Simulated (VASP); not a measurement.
# Mo (P-1) in VASP: settings compared

Mo is run at these levels: HSE06, PBEsol, PBEsol-based global hybrid with 25 % exact exchange; tasks: single point, relaxation of cell and atoms.

Program: VASP 6.6.1. These are calculated values, not measurements. Logs are shortened: lines on timing, memory, paths and dates and some standing lists are left out, and cuts for length are marked.

### 1 The cell of the first run

The typed cell holds 1 atom: a = 2.825 Å, b = 2.722 Å, c = 2.538 Å, α = 89.36°, β = 92.00°, γ = 122.00°.

### 2 Single point, HSE06

File POSCAR:

```
Mo
1.0
    2.8244807000     -0.0180516400     -0.0483609000
   -1.4278735300      2.3175461800      0.0145522700
   -0.0451728600     -0.0103847700      2.5373308300
Mo
1
Direct
    0.0000000000      0.0000000000      0.5000000000
```

File INCAR.step1:

```
SYSTEM = Mo
PREC = Accurate
ENCUT = 520
EDIFF = 1E-5
ISMEAR = -1
SIGMA = 0.05
LREAL = .FALSE.
LASPH = .TRUE.
NELM = 60
ALGO = Normal
ISIF = 2
LWAVE = .TRUE.
LCHARG = .FALSE.
NBANDS = 13
GGA = PE
```

File INCAR.step2:

```
SYSTEM = Mo
PREC = Accurate
ENCUT = 520
EDIFF = 1E-7
ISMEAR = -1
SIGMA = 0.05
LREAL = .FALSE.
LASPH = .TRUE.
NELM = 60
ALGO = Normal
ISIF = 2
LWAVE = .FALSE.
LCHARG = .FALSE.
GGA = PE
LHFCALC = .TRUE.
HFSCREEN = 0.2079
PRECFOCK = Normal
NBANDS = 13
ISTART = 1
```

File KPOINTS:

```
Automatic mesh
0
G
  6 6 5
  0 0 0
```

Potentials or basis: VASP PAW PBE potentials, release 64 (Mo_sv).

Command:

```
$ cat potpaw_PBE.64/Mo_sv/POTCAR > POTCAR
$ cp INCAR.step1 INCAR
$ mpirun -np 1 vasp_std > vasp.out
$ cp INCAR.step2 INCAR
$ mpirun -np 1 vasp_std > vasp.out
```

OUTCAR:

```text
SYSTEM = Mo
   PREC = Accurate
   ENCUT = 520
   EDIFF = 1E-7
   ISMEAR = -1
   LREAL = .FALSE.
   LASPH = .TRUE.
   NELM = 60
   ISIF = 2
   GGA = PE
   LHFCALC = .TRUE.
   HFSCREEN = 0.2079
   PRECFOCK = Normal
   ISTART = 1

 ion  position               nearest neighbor table
   1  0.000  0.000  0.500-

  LATTYP: Found a triclinic cell.
 ALAT       =     2.8249523647
 B/A-ratio  =     0.9636061948
 C/A-ratio  =     0.8983352041
 COS(alpha) =     0.0111980975
 COS(beta)  =     0.0348875442
 COS(gamma) =     0.5299847481

  Lattice vectors:

 A1 = (   2.8244807000,  -0.0180516400,  -0.0483609000)
 A2 = (   1.4278735300,  -2.3175461800,  -0.0145522700)
 A3 = (   0.0451728600,   0.0103847700,  -2.5373308300)

Analysis of symmetry for initial positions (statically):
=====================================================================
 Subroutine PRICEL returns:
 Original cell was already a primitive cell.

 Routine SETGRP: Setting up the symmetry group for a
 triclinic supercell.

 Subroutine GETGRP returns: Found  2 space group operations
 (whereof  2 operations were pure point group operations)
 out of a pool of  2 trial point group operations.

The static configuration has the point symmetry S_2 .

Analysis of symmetry for dynamics (positions and initial velocities):
=====================================================================
 Subroutine PRICEL returns:
 Original cell was already a primitive cell.

 Routine SETGRP: Setting up the symmetry group for a
 triclinic supercell.

 Subroutine GETGRP returns: Found  2 space group operations
 (whereof  2 operations were pure point group operations)
 out of a pool of  2 trial point group operations.

The dynamic configuration has the point symmetry S_2 .

 Subroutine INISYM returns: Found  2 space group operations
 (whereof  2 operations are pure point group operations),
 and found     1 'primitive' translations

----------------------------------------------------------------------------------------

                                     Primitive cell

  volume of cell :      16.5383

  direct lattice vectors                    reciprocal lattice vectors
     2.824480700 -0.018051640 -0.048360900     0.355570951  0.219026998  0.007226768
    -1.427873530  2.317546180  0.014552270     0.002799880  0.433204463  0.001822863
    -0.045172860 -0.010384770  2.537330830     0.006761037  0.001690057  0.394242231

  length of vectors
     2.824952365  2.722141599  2.537754159     0.417679008  0.433217346  0.394303822

  position of ions in fractional coordinates (direct lattice)
     0.000000000  0.000000000  0.500000000

  ion indices of the primitive-cell ions
   primitive index   ion index
                 1           1

----------------------------------------------------------------------------------------

 KPOINTS: Automatic mesh

Automatic generation of k-mesh.
 Grid dimensions read from file:
 generate k-points for:    6    6    5

 Generating k-lattice:

  Cartesian coordinates                     Fractional coordinates (reciprocal lattice)
     0.059261825  0.036504500  0.001204461     0.166666667 -0.000000000  0.000000000
     0.000466647  0.072200744  0.000303811    -0.000000000  0.166666667 -0.000000000
     0.001352207  0.000338011  0.078848446    -0.000000000  0.000000000  0.200000000

  Length of vectors
     0.069613168  0.072202891  0.078860764

  Shift w.r.t. Gamma in fractional coordinates (k-lattice)
     0.000000000  0.000000000  0.000000000

 Subroutine IBZKPT returns following result:
 ===========================================

 Found     92 irreducible k-points:

 Following reciprocal coordinates:
            Coordinates               Weight
  0.000000  0.000000  0.000000      1.000000
  0.166667  0.000000 -0.000000      2.000000
  0.333333  0.000000  0.000000      2.000000
  0.500000  0.000000  0.000000      1.000000
  0.000000  0.166667  0.000000      2.000000
  0.166667  0.166667 -0.000000      2.000000
[... 16 lines left out ...]
  0.333333  0.000000  0.200000      2.000000
  0.500000  0.000000  0.200000      2.000000
 [... further k-points ...]
   k-points           NKPTS =     92   k-points in BZ     NKDIM =    180   number of bands    NBANDS=     13
   number of dos      NEDOS =    301   number of ions     NIONS =      1
   total plane-waves  NPLWV =   9600
   dimension x,y,z NGX =    24 NGY =   20 NGZ =   20
   dimension x,y,z NGXF=    48 NGYF=   40 NGZF=   40
   ions per type =               1
   NGX,Y,Z   is equivalent  to a cutoff of  14.12, 12.21, 13.10 a.u.
   NGXF,Y,Z  is equivalent  to a cutoff of  28.25, 24.43, 26.20 a.u.
 SYSTEM =  Mo
   PREC   = accura    normal or accurate (medium, high low for compatibility)
   ISTART =      1    job   : 0-new  1-cont  2-samecut
   ICHARG =      0    charge: 1-file 2-atom 10-const
   ISPIN  =      1    spin polarized calculation?
   LNONCOLLINEAR =      F non collinear calculations
   LSORBIT =      F    spin-orbit coupling
   LASPH  =      T    aspherical Exc in radial PAW
   ENCUT  =  520.0 eV  38.22 Ry    6.18 a.u.   5.25  5.06  4.72*2*pi/ulx,y,z
   NELM   =     60;   NELMIN=  2; NELMDL=  0     # of ELM steps
   EDIFF  = 0.1E-06   stopping-criterion for ELM
   LREAL  =      F    real-space projection
   EDIFFG = 0.1E-05   stopping-criterion for IOM
   NSW    =      0    number of steps for IOM
   IBRION =     -1    ionic relax: 0-MD 1-quasi-New 2-CG
   NFREE  =      0    steps in history (QN), initial steepest desc. (CG)
   ISIF   =      2    stress and relaxation
   ISYM   =      3    0-nonsym 1-usesym 2-fastsym
   POTIM  = 0.5000    time-step for ionic-motion
   TEBEG  =    0.0;   TEEND  =   0.0 temperature during run
   PSTRESS=    0.0 pullay stress
   NELECT =      14.0000    total number of electrons
   NUPDOWN=      -1.0000    fix difference up-down
   EMIN   =  10.00;   EMAX   =-10.00  energy-range for DOS
   EFERMI =   0.00;   METHOD = LEGACY
   ISMEAR =    -1;   SIGMA  =   0.05  broadening in eV -4-tet -1-fermi 0-gaus
   EFERMI_NEDOS =   21; number of points for ismear=-14 and -15
   IALGO  =     38    algorithm
   IMIX   =      1    mixing-type and parameters
     AMIX     =   0.40;   BMIX     =  1.00
     AMIX_MAG =   1.60;   BMIX_MAG =  1.00
  volume/ion in A,a.u.               =      16.54       111.61
  Fermi-wavevector in a.u.,A,eV,Ry     =   1.548653  2.926529 32.631197  2.398325
  Thomas-Fermi vector in A             =   2.653572
   LORBIT       =      0    0 simple, 1 ext, 2 COOP (PROOUT), +10 PAW based schemes
   GGA     = PE    functional components
   LHFCALC =     T    Hartree Fock is set to
   PRECFOCK=normal    Normal, Fast or Accurate (Low or Medium for compatibility)
   ENCUT4O =  -1.0   cutoff for four orbital integrals eV
   NKREDX  =     1    reduce k-point grid by
   NKREDY  =     1    reduce k-point grid by
   NKREDZ  =     1    reduce k-point grid by
   AEXX    =    0.2500 exact exchange contribution
   HFSCREEN=    0.2079 screening length (either q_TF or 0.3 A-1)
   HFSCREENC=   0.2079 screening length for correlation (either q_TF or 0.3 A-1)
   ENCUTFOCK=  -1.0 apply spherical cutoff to Coloumb kernel
   IVDW    =     0    specifies the selected vdW correction
   LEPSILON=     F    determine dielectric tensor
   LRPA    =     F    only Hartree local field effects (RPA)
 non-spin polarized calculation
  energy-cutoff  :      520.00
  volume of cell :       16.54
 maximum number of plane-waves:       462
 NGX is ok and might be reduce to    24

 number of electron      13.9999999 magnetization

 Free energy of the ion-electron system (eV)
  ---------------------------------------------------
  ext. energy  EPLUGINS =         0.00000000
  ---------------------------------------------------
  free energy    TOTEN  =       -12.00549022 eV

  energy without entropy =      -12.00046932  energy(sigma->0) =      -12.00297977

 E-fermi :  11.5884     XC(G=0): -10.6044

 val. band max:       11.5758066875   @ k =   0.1667  -0.3333   0.4000
 cond. band min:      11.6402688860   @ k =  -0.0000   0.1667   0.4000
 fundamental gap:      0.0644621985
 Fermi energy:        11.5883950126

 k-point     1 :       0.0000    0.0000    0.0000
  band No.  band energies     occupation
      1     -53.7400      2.00000
      2     -25.6066      2.00000
      3     -25.4595      2.00000
      4     -25.2934      2.00000
      5       3.6603      2.00000
      6       6.1280      2.00000
      7       9.4386      2.00000
      8      11.3591      1.97983
      9      16.5455      0.00000
     10      16.8188      0.00000
     11      25.1366      0.00000
     12      28.5314      0.00000
     13      32.7139      0.00000

 k-point     2 :       0.1667    0.0000   -0.0000
  band No.  band energies     occupation
      1     -53.6805      2.00000
      2     -25.9499      2.00000
      3     -25.6005      2.00000
      4     -25.2589      2.00000
      5       4.7377      2.00000
      6       6.5755      2.00000
      7       9.1124      2.00000
      8      11.9243      0.00242
      9      15.5778      0.00000
     10      16.5516      0.00000
     11      27.0692      0.00000
     12      29.5894      0.00000
     13      30.5727      0.00000

 k-point     3 :       0.3333    0.0000    0.0000
  band No.  band energies     occupation
      1     -53.5595      2.00000
      2     -26.7199      2.00000
      3     -25.7516      2.00000
      4     -25.1846      2.00000
      5       5.9930      2.00000
      6       6.9601      2.00000
      7      10.1875      2.00000
      8      13.9592      0.00000
      9      14.4611      0.00000
     10      16.2371      0.00000
     11      24.3227      0.00000
     12      28.1587      0.00000
     13      30.8141      0.00000

 k-point     4 :       0.5000    0.0000    0.0000
  band No.  band energies     occupation
      1     -53.4979      2.00000
      2     -27.0891      2.00000
      3     -25.8214      2.00000
      4     -25.1465      2.00000
      5       5.6970      2.00000
      6       7.4203      2.00000
      7      12.1619      0.00002
      8      13.2932      0.00000
      9      16.0778      0.00000
     10      16.3175      0.00000
     11      22.4047      0.00000
     12      26.0436      0.00000
     13      29.3352      0.00000

 k-point     5 :       0.0000    0.1667    0.0000
  band No.  band energies     occupation
      1     -53.6693      2.00000
      2     -25.9043      2.00000
      3     -25.7156      2.00000
      4     -25.2509      2.00000
      5       4.8230      2.00000
      6       6.6652      2.00000
      7       9.9432      2.00000
      8      10.7812      2.00000
      9      15.6686      0.00000
     10      16.3048      0.00000
     11      27.7940      0.00000
     12      29.9646      0.00000
     13      30.2748      0.00000
[... 257 lines left out ...]
 k-point    22 :       0.1667    0.0000    0.2000
  band No.  band energies     occupation
      1     -53.5845      2.00000
      2     -26.0160      2.00000
      3     -25.8614      2.00000
      4     -25.5369      2.00000
      5       5.8456      2.00000
      6       8.2647      2.00000
      7       9.4543      2.00000
      8      12.2301      0.00001
      9      14.2560      0.00000
     10      14.9359      0.00000
     11      25.8827      0.00000
     12      27.7406      0.00000
     13      32.2307      0.00000

 k-point    23 :       0.3333    0.0000    0.2000
  band No.  band energies     occupation
      1     -53.4662      2.00000
      2     -26.6270      2.00000
      3     -25.8914      2.00000
      4     -25.6847      2.00000
      5       6.5785      2.00000
      6       8.2685      2.00000
      7      10.0980      2.00000
      8      14.0530      0.00000
      9      14.3133      0.00000
     10      14.9275      0.00000
     11      25.0397      0.00000
     12      28.2315      0.00000
     13      30.6219      0.00000

 k-point    24 :       0.5000    0.0000    0.2000
  band No.  band energies     occupation
      1     -53.4071      2.00000
      2     -26.9778      2.00000
      3     -25.8322      2.00000
      4     -25.7518      2.00000
      5       6.2508      2.00000
      6       8.4628      2.00000
      7      10.0585      2.00000
      8      14.0889      0.00000
      9      16.4472      0.00000
     10      16.5275      0.00000
     11      21.9672      0.00000
     12      28.6100      0.00000
     13      29.4148      0.00000

 [... further k-points ...]
[... 5 lines left out ...]
  --------------------------------------------------------------------------------------
  -------------------------------------------------------------------------------------
  Total        0.9668598     -1.0893335     -0.2137935     -0.0368193     -0.1078994     -0.4157571
  in kB       93.6663733   -105.5312402    -20.7116462     -3.5669414    -10.4529632    -40.2772574
  external PRESSURE =     -10.8588377 kB  Pullay stress =       0.0000000 kB

 VOLUME and BASIS-vectors are now :
 -----------------------------------------------------------------------------
  energy-cutoff  :      520.00
  volume of cell :       16.54
      direct lattice vectors                 reciprocal lattice vectors
     2.824480700 -0.018051640 -0.048360900     0.355570951  0.219026998  0.007226768
    -1.427873530  2.317546180  0.014552270     0.002799880  0.433204463  0.001822863
    -0.045172860 -0.010384770  2.537330830     0.006761037  0.001690057  0.394242231

 POSITION                                       TOTAL-FORCE (eV/Angst)
 -----------------------------------------------------------------------------------
     -0.02259     -0.00519      1.26867        -0.000000      0.000000      0.000000
 -----------------------------------------------------------------------------------
    total drift:                                0.000000      0.000000     -0.000000

  FREE ENERGIE OF THE ION-ELECTRON SYSTEM (eV)
  ---------------------------------------------------
  free  energy   TOTEN  =       -12.0054902174 eV

  energy  without entropy=      -12.0004693201  energy(sigma->0) =      -12.00297977
```

Wall time 1.8 h (1 thread of Intel Xeon 8259CL, shared host); peak memory 0.25 GiB.

Results:

| Item | Value |
| --- | --- |
| Free energy | -12.0055 eV |
| Pressure | -1.1 GPa |
| Band gap on the k mesh | zero (bands 7 and 8 overlap by 1.97 eV) |

Caveat: the k points lie up to 0.50 Å⁻¹ apart, too coarse for converged energies and pressures of a metal; the PAW data sets were made with another functional, which shifts forces and pressure a little.

(Continued in part 2 of 2.)

The gap in the log of VASP goes by the Fermi energy; the results here count the filled bands.